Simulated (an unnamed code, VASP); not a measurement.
**One calculation of CsH2, two programs**

The input INCAR:

```
SYSTEM = CsH2
ALGO = Normal
EDIFF = 1E-6
EDIFFG = -0.01
ENCUT = 600
GGA = PE
IBRION = 2
ISIF = 3
ISMEAR = 0
LASPH = .True.
LCHARG = .False.
LREAL = .False.
LWAVE = .False.
NELM = 60
NSW = 100
PREC = Accurate
SIGMA = 0.1
```

Contents of KPOINTS:

```
k-points
0
Gamma
  12 12 12
  0 0 0
```

POSCAR

```
CsH2
1.0
    3.8654360095      0.0000000000      0.0000000000
   -1.9327180047      3.3475657809      0.0000000000
    0.0000000000      0.0000000000      4.1736435318
Cs H
1 2
Direct
    0.0000000000      0.0000000000      0.0000000000
    0.3333333333      0.6666666667      0.5000000000
    0.6666666667      0.3333333333      0.5000000000
```

Input for the unnamed code:

```yaml
crystal:
  lattice:
    - [3.8654360095, 0.0, 0.0]
    - [-1.9327180047, 3.3475657809, 0.0]
    - [0.0, 0.0, 4.1736435318]
  atoms:
    - { symbol: Cs, position: [0.0, 0.0, 0.0] }
    - { symbol: H, position: [0.3333333333, 0.6666666667, 0.5] }
    - { symbol: H, position: [0.6666666667, 0.3333333333, 0.5] }
basis:
  ecutwfc: 420
kpoints:
  mp_grid: { grid: [12, 12, 12] }
hamiltonian:
  xc: pbe
scf:
  occupations: { method: gaussian, width: 0.1 }
output:
  forces: true
  stress: true
  eigenvalues: true
relax:
  adjacent_minimum: "off"
  f_tol: 0.01
  max_steps: 80
  cell: { stress_tol: 0.05 }
```

Alike in both runs: task relaxation of cell and atoms; functional PBE; k mesh 12 × 12 × 12; occupations gaussian, width 0.1 eV; no spin polarisation.

|  | VASP | unnamed code |
| --- | --- | --- |
| version | VASP 6.6.1 | unnamed code |
| potentials or method | VASP PAW PBE potentials, release 64 (Cs_sv, H) | scalar-relativistic, plane waves, PAW |
| plane-wave cutoff (eV) | 600 | 420 |
| valence electrons in the cell | 11 | 11 |

The unnamed code gave:

| Quantity | Value |
| --- | --- |
| gap on the k mesh at the Fermi level, each at its own relaxed structure (eV) | none |
| relaxed volume (Å³/atom) | 19.35 |
| relaxed length of the cell vector where the two differ most in proportion (Å) | 4.014 |

Task: What did VASP give for the same quantities?

Result: gap on the k mesh at the Fermi level, each at its own relaxed structure (eV): none; relaxed volume (Å³/atom): 19.45; relaxed length of the cell vector where the two differ most in proportion (Å): 4.028.

A gap of «none» marks a metal or a gap that the smearing closes.

Spin-orbit coupling is off throughout.

How long it took:

|  | unnamed code | VASP |
| --- | --- | --- |
| wall time | 27 s | not given |
| run on | 1 thread | 1 core |
| processor | Arm Neoverse V1 | Intel Xeon 6975P-C (Granite Rapids) |
| launch command | `dft run input.yaml --threads 1 --pin off --max-ram 2560MiB --backend cpu --events-out ev --progress --plain --runs-dir out` | `mpirun -np 1 vasp_std > vasp.out` |

Each run was timed once on a shared host, so it is rough. The unnamed code's time covers its whole relaxation, of 5 steps. The unnamed code was a development build.
